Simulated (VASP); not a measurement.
# Ag (Fd-3m) in VASP: notebook

Ag is run at these levels: PBE; tasks: single point.

Everything below comes from runs of VASP 6.6.1. Logs are shortened: lines on timing, memory, paths and dates and some standing lists are left out, and cuts for length are marked.

### 1 The cell of the first run

Symmetry: Fd-3m, No. 227, cubic system. Conventional cell: a = 6.217 Å, b = 6.217 Å, c = 6.217 Å, α = 90.00°, β = 90.00°, γ = 90.00°. Within 3.5 Å of Ag (site symmetry -43m) lie 4 Ag at 2.69 Å.

This isn't the form of Ag at room conditions, which is fcc.

### 2 Single point, PBE

The input, INCAR:

```
PREC = Accurate
ENCUT = 520
EDIFF = 1E-6
ISMEAR = -1
SIGMA = 0.05
LREAL = False
LASPH = True
NELM = 80
ALGO = Normal
ISIF = 2
LWAVE = False
LCHARG = False
GGA = PE
NBANDS = 18
```

The input, KPOINTS:

```
regular mesh
0
Gamma
  11 11 11
```

The input, POSCAR:

```
Ag
1.0
    0.0000000000      3.1083587221      3.1083587221
    3.1083587221      0.0000000000      3.1083587221
    3.1083587221      3.1083587221      0.0000000000
Ag
2
Direct
    0.0000000000      0.0000000000      0.0000000000
    0.2500000000      0.2500000000      0.2500000000
```

Potentials or basis: VASP PAW PBE potentials, release 64 (Ag).

On the command line:

```
$ cat potpaw_PBE.64/Ag/POTCAR > POTCAR
$ mpirun -np 1 vasp_std > vasp.out
```

OUTCAR:

```text
PREC = Accurate
   ENCUT = 520
   EDIFF = 1E-6
   ISMEAR = -1
   LREAL = False
   LASPH = True
   NELM = 80
   ISIF = 2
   GGA = PE

 ion  position               nearest neighbor table
   1  0.000  0.000  0.000-   2 2.69   2 2.69   2 2.69   2 2.69
   2  0.250  0.250  0.250-   1 2.69   1 2.69   1 2.69   1 2.69

  LATTYP: Found a face centered cubic cell.
 ALAT       =     6.2167174442

  Lattice vectors:

 A1 = (   0.0000000000,   3.1083587221,   3.1083587221)
 A2 = (   3.1083587221,   0.0000000000,   3.1083587221)
 A3 = (   3.1083587221,   3.1083587221,   0.0000000000)

Analysis of symmetry for initial positions (statically):
=====================================================================
 Subroutine PRICEL returns:
 Original cell was already a primitive cell.

 Routine SETGRP: Setting up the symmetry group for a
 face centered cubic supercell.

 Subroutine GETGRP returns: Found 48 space group operations
 (whereof 24 operations were pure point group operations)
 out of a pool of 48 trial point group operations.

The static configuration has the point symmetry T_d .
 The point group associated with its full space group is O_h .

Analysis of symmetry for dynamics (positions and initial velocities):
=====================================================================
 Subroutine PRICEL returns:
 Original cell was already a primitive cell.

 Routine SETGRP: Setting up the symmetry group for a
 face centered cubic supercell.

 Subroutine GETGRP returns: Found 48 space group operations
 (whereof 24 operations were pure point group operations)
 out of a pool of 48 trial point group operations.

The dynamic configuration has the point symmetry T_d .
 The point group associated with its full space group is O_h .

 Subroutine INISYM returns: Found 48 space group operations
 (whereof 24 operations are pure point group operations),
 and found     1 'primitive' translations

----------------------------------------------------------------------------------------

                                     Primitive cell

  volume of cell :      60.0653

  direct lattice vectors                    reciprocal lattice vectors
     0.000000000  3.108358722  3.108358722    -0.160856595  0.160856595  0.160856595
     3.108358722  0.000000000  3.108358722     0.160856595 -0.160856595  0.160856595
     3.108358722  3.108358722  0.000000000     0.160856595  0.160856595 -0.160856595

  length of vectors
     4.395883062  4.395883062  4.395883062     0.278611795  0.278611795  0.278611795

  position of ions in fractional coordinates (direct lattice)
     0.000000000  0.000000000  0.000000000
     0.250000000  0.250000000  0.250000000

  ion indices of the primitive-cell ions
   primitive index   ion index
                 1           1
                 2           2

----------------------------------------------------------------------------------------

 KPOINTS: regular mesh

Automatic generation of k-mesh.
 Grid dimensions read from file:
 generate k-points for:   11   11   11

 Generating k-lattice:

  Cartesian coordinates                     Fractional coordinates (reciprocal lattice)
    -0.014623327  0.014623327  0.014623327     0.090909091  0.000000000  0.000000000
     0.014623327 -0.014623327  0.014623327     0.000000000  0.090909091  0.000000000
     0.014623327  0.014623327 -0.014623327     0.000000000  0.000000000  0.090909091

  Length of vectors
     0.025328345  0.025328345  0.025328345

  Shift w.r.t. Gamma in fractional coordinates (k-lattice)
     0.000000000  0.000000000  0.000000000

 Subroutine IBZKPT returns following result:
 ===========================================

 Found     56 irreducible k-points:

 Following reciprocal coordinates:
            Coordinates               Weight
  0.000000  0.000000  0.000000      1.000000
  0.090909  0.000000  0.000000      8.000000
  0.181818  0.000000  0.000000      8.000000
  0.272727  0.000000  0.000000      8.000000
  0.363636  0.000000  0.000000      8.000000
  0.454545  0.000000  0.000000      8.000000
[... 16 lines left out ...]
 -0.272727  0.181818  0.000000     24.000000
 -0.181818  0.181818  0.000000     12.000000
 [... further k-points ...]
   k-points           NKPTS =     56   k-points in BZ     NKDIM =     56   number of bands    NBANDS=     18
   number of dos      NEDOS =    301   number of ions     NIONS =      2
   total plane-waves  NPLWV =  46656
   dimension x,y,z NGX =    36 NGY =   36 NGZ =   36
   dimension x,y,z NGXF=    72 NGYF=   72 NGZF=   72
   ions per type =               2
   NGX,Y,Z   is equivalent  to a cutoff of  13.61, 13.61, 13.61 a.u.
   NGXF,Y,Z  is equivalent  to a cutoff of  27.23, 27.23, 27.23 a.u.
 SYSTEM =  unknown system
   PREC   = accura    normal or accurate (medium, high low for compatibility)
   ISTART =      0    job   : 0-new  1-cont  2-samecut
   ICHARG =      2    charge: 1-file 2-atom 10-const
   ISPIN  =      1    spin polarized calculation?
   LNONCOLLINEAR =      F non collinear calculations
   LSORBIT =      F    spin-orbit coupling
   LASPH  =      T    aspherical Exc in radial PAW
   ENCUT  =  520.0 eV  38.22 Ry    6.18 a.u.   8.17  8.17  8.17*2*pi/ulx,y,z
   NELM   =     80;   NELMIN=  2; NELMDL= -5     # of ELM steps
   EDIFF  = 0.1E-05   stopping-criterion for ELM
   LREAL  =      F    real-space projection
   EDIFFG = 0.1E-04   stopping-criterion for IOM
   NSW    =      0    number of steps for IOM
   IBRION =     -1    ionic relax: 0-MD 1-quasi-New 2-CG
   NFREE  =      0    steps in history (QN), initial steepest desc. (CG)
   ISIF   =      2    stress and relaxation
   ISYM   =      2    0-nonsym 1-usesym 2-fastsym
   POTIM  = 0.5000    time-step for ionic-motion
   TEBEG  =    0.0;   TEEND  =   0.0 temperature during run
   PSTRESS=    0.0 pullay stress
   NELECT =      22.0000    total number of electrons
   NUPDOWN=      -1.0000    fix difference up-down
   EMIN   =  10.00;   EMAX   =-10.00  energy-range for DOS
   EFERMI =   0.00;   METHOD = LEGACY
   ISMEAR =    -1;   SIGMA  =   0.05  broadening in eV -4-tet -1-fermi 0-gaus
   EFERMI_NEDOS =   21; number of points for ismear=-14 and -15
   IALGO  =     38    algorithm
   IMIX   =      4    mixing-type and parameters
     AMIX     =   0.40;   BMIX     =  1.00
     AMIX_MAG =   1.60;   BMIX_MAG =  1.00
  volume/ion in A,a.u.               =      30.03       202.67
  Fermi-wavevector in a.u.,A,eV,Ry     =   1.171317  2.213469 18.666982  1.371984
  Thomas-Fermi vector in A             =   2.307763
   LORBIT       =      0    0 simple, 1 ext, 2 COOP (PROOUT), +10 PAW based schemes
   GGA     = PE    functional components
[... 5 lines left out ...]
 non-spin polarized calculation
  energy-cutoff  :      520.00
  volume of cell :       60.07
 maximum number of plane-waves:      1639
 NGX is ok and might be reduce to    36
   NGX = 17   NGY = 17   NGZ = 17

 number of electron      21.9999999 magnetization

 Free energy of the ion-electron system (eV)
  ---------------------------------------------------
  ext. energy  EPLUGINS =         0.00000000
  ---------------------------------------------------
  free energy    TOTEN  =        -3.87845459 eV

  energy without entropy =       -3.87452401  energy(sigma->0) =       -3.87648930

 E-fermi :   2.6767     XC(G=0):  -8.8365

 val. band max:        2.5999566998   @ k =  -0.4545   0.1818   0.0000
 cond. band min:       2.7473497933   @ k =  -0.2727   0.4545   0.1818
 fundamental gap:      0.1473930935
 Fermi energy:         2.6767138840

 k-point     1 :       0.0000    0.0000    0.0000
  band No.  band energies     occupation
      1      -1.9996      2.00000
      2      -1.8225      2.00000
      3      -1.8225      2.00000
      4      -1.8225      2.00000
      5      -1.8208      2.00000
      6      -1.8208      2.00000
[... 10 lines left out ...]
     17      11.8259      0.00000
     18      12.3094      0.00000

 k-point     2 :       0.0909    0.0000    0.0000
  band No.  band energies     occupation
      1      -1.9151      2.00000
      2      -1.9042      2.00000
      3      -1.9042      2.00000
      4      -1.8171      2.00000
      5      -1.7207      2.00000
      6      -1.7207      2.00000
[... 10 lines left out ...]
     17      12.3642      0.00000
     18      12.9016      0.00000

 k-point     3 :       0.1818    0.0000    0.0000
  band No.  band energies     occupation
      1      -1.9524      2.00000
      2      -1.9524      2.00000
      3      -1.8394      2.00000
      4      -1.6572      2.00000
      5      -1.6300      2.00000
      6      -1.6300      2.00000
[... 10 lines left out ...]
     17      12.9139      0.00000
     18      13.3251      0.00000

 k-point     4 :       0.2727    0.0000    0.0000
  band No.  band energies     occupation
      1      -1.9616      2.00000
      2      -1.9616      2.00000
      3      -1.8333      2.00000
      4      -1.5839      2.00000
      5      -1.5839      2.00000
      6      -1.4282      2.00000
[... 10 lines left out ...]
     17      12.8751      0.00000
     18      12.8751      0.00000

 k-point     5 :       0.3636    0.0000    0.0000
  band No.  band energies     occupation
      1      -1.9381      2.00000
      2      -1.9381      2.00000
      3      -1.8235      2.00000
      4      -1.5942      2.00000
      5      -1.5942      2.00000
      6      -1.3556      2.00000
[... 10 lines left out ...]
     17      12.6281      0.00000
     18      12.6281      0.00000

 k-point     6 :       0.4545    0.0000    0.0000
  band No.  band energies     occupation
      1      -1.9058      2.00000
      2      -1.9058      2.00000
      3      -1.8132      2.00000
      4      -1.6276      2.00000
      5      -1.6276      2.00000
      6      -1.3633      2.00000
[... 10 lines left out ...]
     17      12.4712      0.00000
     18      12.4712      0.00000

 k-point     7 :       0.0909    0.0909    0.0000
  band No.  band energies     occupation
      1      -1.9617      2.00000
      2      -1.8817      2.00000
      3      -1.8275      2.00000
      4      -1.8275      2.00000
      5      -1.7847      2.00000
      6      -1.6533      2.00000
[... 10 lines left out ...]
     17      13.1466      0.00000
     18      13.1466      0.00000

 k-point     8 :       0.1818    0.0909    0.0000
  band No.  band energies     occupation
      1      -2.0135      2.00000
      2      -1.8701      2.00000
      3      -1.8400      2.00000
      4      -1.7006      2.00000
      5      -1.6849      2.00000
      6      -1.5600      2.00000
[... 10 lines left out ...]
     17      13.1622      0.00000
     18      13.8329      0.00000
[... 229 lines left out ...]
     17      14.3145      0.00000
     18      14.7116      0.00000

 k-point    20 :       0.4545    0.1818    0.0000
  band No.  band energies     occupation
      1      -2.0856      2.00000
      2      -1.9005      2.00000
      3      -1.8352      2.00000
      4      -1.4906      2.00000
      5      -1.3848      2.00000
      6      -1.3213      2.00000
[... 10 lines left out ...]
     17      14.0304      0.00000
     18      14.2456      0.00000

 k-point    21 :      -0.4545    0.1818    0.0000
  band No.  band energies     occupation
      1      -2.0758      2.00000
      2      -1.9458      2.00000
      3      -1.7801      2.00000
      4      -1.4524      2.00000
      5      -1.4297      2.00000
      6      -1.3387      2.00000
[... 10 lines left out ...]
     17      13.8500      0.00000
     18      15.0427      0.00000

 k-point    22 :      -0.3636    0.1818    0.0000
  band No.  band energies     occupation
      1      -2.0495      2.00000
      2      -1.9999      2.00000
      3      -1.7186      2.00000
      4      -1.5649      2.00000
      5      -1.3674      2.00000
      6      -1.3179      2.00000
[... 10 lines left out ...]
     17      13.5639      0.00000
     18      15.6382      0.00000

 k-point    23 :      -0.2727    0.1818    0.0000
  band No.  band energies     occupation
      1      -2.0408      2.00000
      2      -2.0004      2.00000
      3      -1.7103      2.00000
      4      -1.6405      2.00000
      5      -1.3493      2.00000
      6      -1.3060      2.00000
[... 10 lines left out ...]
     17      13.3497      0.00000
     18      14.4389      0.00000

 k-point    24 :      -0.1818    0.1818    0.0000
  band No.  band energies     occupation
      1      -2.0505      2.00000
      2      -1.9363      2.00000
      3      -1.7932      2.00000
      4      -1.6364      2.00000
      5      -1.4129      2.00000
      6      -1.3653      2.00000
[... 10 lines left out ...]
     17      13.0506      0.00000
     18      13.2611      0.00000

 [... further k-points ...]
[... 5 lines left out ...]
  --------------------------------------------------------------------------------------
  -------------------------------------------------------------------------------------
  Total       -0.0185935     -0.0185935     -0.0185935      0.0000000      0.0000000     -0.0000000
  in kB       -0.4959607     -0.4959607     -0.4959607      0.0000000      0.0000000     -0.0000000
  external PRESSURE =      -0.4959607 kB  Pullay stress =       0.0000000 kB

 VOLUME and BASIS-vectors are now :
 -----------------------------------------------------------------------------
  energy-cutoff  :      520.00
  volume of cell :       60.07
      direct lattice vectors                 reciprocal lattice vectors
     0.000000000  3.108358722  3.108358722    -0.160856595  0.160856595  0.160856595
     3.108358722  0.000000000  3.108358722     0.160856595 -0.160856595  0.160856595
     3.108358722  3.108358722  0.000000000     0.160856595  0.160856595 -0.160856595

 POSITION                                       TOTAL-FORCE (eV/Angst)
 -----------------------------------------------------------------------------------
      0.00000      0.00000      0.00000        -0.000000     -0.000000     -0.000000
      1.55418      1.55418      1.55418         0.000000      0.000000      0.000000
 -----------------------------------------------------------------------------------
    total drift:                                0.000000      0.000000      0.000000

  FREE ENERGIE OF THE ION-ELECTRON SYSTEM (eV)
  ---------------------------------------------------
  free  energy   TOTEN  =        -3.8784545879 eV

  energy  without entropy=       -3.8745240110  energy(sigma->0) =       -3.87648930
```

It took 66 s on 1 thread of Intel Xeon 8259CL, shared host; peak memory 0.22 GiB.

What came out:

* Free energy: -3.8785 eV
* Pressure: 0.0 GPa
* Band gap on the k mesh: zero (bands 11 and 12 overlap by 0.54 eV)

### 3 Single point, PBE (30.63 Å³/atom)

This run uses another cell than the first one, of 30.63 Å³/atom.

The input, INCAR:

```
PREC = Accurate
ENCUT = 520
EDIFF = 1E-6
ISMEAR = -1
SIGMA = 0.05
LREAL = False
LASPH = True
NELM = 100
ALGO = Normal
ISIF = 2
LWAVE = False
LCHARG = True
GGA = PE
LELF = True
LVHAR = True
NBANDS = 18
```

The input, KPOINTS:

```
Automatic mesh
0
Gamma
  11 11 11
```

The input, POSCAR:

```
Ag
1.0
    0.0000000000      3.1289444792      3.1289444792
    3.1289444792      0.0000000000      3.1289444792
    3.1289444792      3.1289444792      0.0000000000
Ag
2
Direct
    0.0000000000      0.0000000000      0.0000000000
    0.2500000000      0.2500000000      0.2500000000
```

Potentials or basis: VASP PAW PBE potentials, release 64 (Ag).

On the command line:

```
$ cat potpaw_PBE.64/Ag/POTCAR > POTCAR
$ mpirun -np 1 vasp_std > vasp.out
```

Run time: 61 s. Hardware: 1 thread of Intel Xeon 8259CL, shared host; peak memory 0.22 GiB.

It converged, with:

| Item | Value |
| --- | --- |
| Free energy | -3.8763 eV |
| Pressure | -0.6 GPa |
| Band gap on the k mesh | zero (bands 11 and 12 overlap by 0.49 eV) |

Levels at points of the mesh, in eV from the Fermi level:
| k point | band 7 | band 8 | band 9 | band 10 | band 11 | band 12 | band 13 | band 14 | band 15 | band 16 |
| --- | --- | --- | --- | --- | --- | --- | --- | --- | --- | --- |
| (0.00, 0.00, 0.00) | -3.24 | -3.24 | -3.24 | -2.71 | -2.71 | 8.29 | 8.29 | 8.29 | 9.04 | 9.04 |
